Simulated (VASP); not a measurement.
**SiO2: single point with PBE**

The system is SiO2.

```
CELL_PARAMETERS angstrom
5.02160 0.00000 0.00000
-2.51080 4.34884 0.00000
0.00000 0.00000 5.50970
ATOMIC_POSITIONS crystal
Si 0.48307 0.00887 0.33167
Si 0.00007 0.46932 0.65457
Si 0.51369 0.52250 0.01376
O 0.41646 0.26903 0.22689
O 0.76906 0.16116 0.51200
O 0.83212 0.56499 0.87726
O 0.24388 0.38336 0.79493
O 0.18717 0.77008 0.48284
O 0.55687 0.85017 0.10607
```

This cell differs from its parent crystal: atoms displaced along several vibrational modes.

```
Program                : VASP 6.6.1
Task                   : single point
Functional             : PBE
Potentials or basis    : VASP PAW PBE potentials, release 64 (Si, O)
Cutoff                 : 600 eV
k mesh                 : 6 × 6 × 4
Occupations            : gaussian, width 0.05 eV
Spin                   : no spin polarisation
Dipole correction      : no
Further INCAR settings : ALGO = Normal; EDIFF = 1e-06; NBANDS = 34
```

* Pressure: -1.3 GPa
* Largest force: 3.075 eV/Å
* Band gap on the k mesh: 5.21 eV (least direct gap 5.35 eV)

Forces on the atoms (eV/Å):
```
Si  -0.422 -0.189 -0.363
Si   0.691  0.711  2.911
Si   0.420 -0.436 -2.868
O   -0.546  0.690 -0.075
O    0.555  0.317  0.282
O   -0.372 -0.292 -0.353
O   -0.312  0.804  0.410
O   -0.592 -0.981  0.157
O    0.578 -0.626 -0.100
```

Stress tensor (GPa, compression positive):
```
-3.74  2.01  2.42
 2.01  1.68 -0.38
 2.42 -0.38 -1.94
```

Levels at points of the mesh, in eV from the valence-band top:
```tsv
k point	band 22	band 23	band 24	band 25	band 26	band 27
(0.00, 0.00, 0.00)	-0.85	-0.73	-0.14	5.21	8.36	8.71
(0.50, 0.00, 0.00)	-0.92	-0.47	-0.39	7.19	8.01	8.97
(0.00, 0.50, 0.00)	-1.00	-0.45	0.00	7.30	8.37	8.85
(0.50, 0.50, 0.00)	-0.96	-0.38	-0.21	7.31	8.00	9.10
(0.00, 0.00, 0.50)	-0.64	-0.45	-0.01	6.97	7.17	8.53
(0.50, 0.00, 0.50)	-0.92	-0.71	-0.50	7.64	8.34	8.80
(0.00, 0.50, 0.50)	-0.81	-0.77	-0.04	7.75	8.70	8.81
(0.50, 0.50, 0.50)	-0.75	-0.73	-0.56	7.92	8.15	8.84
```

Run time: 5.5 min on 1 thread of Oxide Virtual Turin-like Processor, on a shared host, peak memory 0.4 GiB.

Caveat: the cell differs from its parent crystal (atoms displaced along several vibrational modes); the stress differs along the axes, from -4 to 2 GPa; forces of over 1 eV/Å act on the atoms, so gaps and moduli don't describe the material at rest. A k mesh can miss the band edges.
